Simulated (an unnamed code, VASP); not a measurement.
# One calculation of LiF, two programs

Contents of POSCAR:

```
LiF
1.0
    2.5162584446      0.0000000000      0.0000000000
    0.0000000000      2.5162584446      0.0000000000
    0.0000000000      0.0000000000      2.5162584446
Li F
1 1
Direct
    0.0000000000      0.0000000000      0.0000000000
    0.5000000000      0.5000000000      0.5000000000
```

Contents of INCAR.step1:

```
SYSTEM = LiF
PREC = Accurate
ENCUT = 1490
ISMEAR = 0
SIGMA = 0.01
LREAL = .FALSE.
LASPH = .TRUE.
NELM = 120
NBANDS = 12
GGA = PE
ALGO = Normal
EDIFF = 1E-5
LWAVE = .TRUE.
LCHARG = .FALSE.
GGA_COMPAT = .FALSE.
```

File INCAR.step2:

```
SYSTEM = LiF
PREC = Accurate
ENCUT = 1490
EDIFF = 1E-6
ISMEAR = 0
SIGMA = 0.01
LREAL = .FALSE.
LASPH = .TRUE.
NELM = 120
ALGO = Normal
ISIF = 2
LWAVE = .FALSE.
LCHARG = .FALSE.
METAGGA = R2SCAN
LMIXTAU = .TRUE.
NBANDS = 12
ISTART = 1
GGA_COMPAT = .FALSE.
```

The input KPOINTS:

```
Automatic mesh
0
G
  8 8 8
  0 0 0
```

Input for the unnamed code:

```yaml
crystal:
  lattice:
    - [2.5162584446, 0.0, 0.0]
    - [0.0, 2.5162584446, 0.0]
    - [0.0, 0.0, 2.5162584446]
  atoms:
    - { symbol: Li, position: [0.0, 0.0, 0.0] }
    - { symbol: F, position: [0.5, 0.5, 0.5] }
kpoints:
  mp_grid: { grid: [8, 8, 8] }
hamiltonian:
  xc: r2scan
scf:
  occupations: { method: fixed }
  n_extra_bands: 4
output:
  forces: true
  stress: true
  eigenvalues: true
```

Alike in both runs: task single point; functional r2SCAN; k mesh 8 × 8 × 8; no spin polarisation.

```csv
,VASP,unnamed code
version,VASP 6.6.1,unnamed code
potentials or method,"VASP PAW PBE potentials, release 64 (Li_sv, F_h)","plane waves, PAW"
plane-wave cutoff (eV),1490,500
occupations,"gaussian, width 0.01 eV",fixed
valence electrons in the cell,10,10
```

|  | VASP | unnamed code | unnamed code less VASP |
| --- | --- | --- | --- |
| gap on the k mesh at the Fermi level (eV) | 9.11 | 8.91 | -0.197 |
| pressure (GPa) | -1.0 | 0.0 | +0.99 |

VASP's potentials were made for PBE, not for r2SCAN.

How long it took:

|  | unnamed code | VASP |
| --- | --- | --- |
| wall time | 0.79 s | not given |
| run on | 2 threads | 1 core |
| processor | Arm Neoverse V1 | AMD EPYC 7R43 (Zen 3) |
| launch command | `dft run input.yaml --threads 2 --pin off --max-ram 2764MiB --backend cpu --events-out ev --progress --plain --runs-dir out` | `mpirun -np 1 vasp_std > vasp.out` |

Each time is that of a single run on a shared host, so it is rough. A run may also have computed things that aren't shown. The unnamed code was a development build. These times show the scale of the cost.
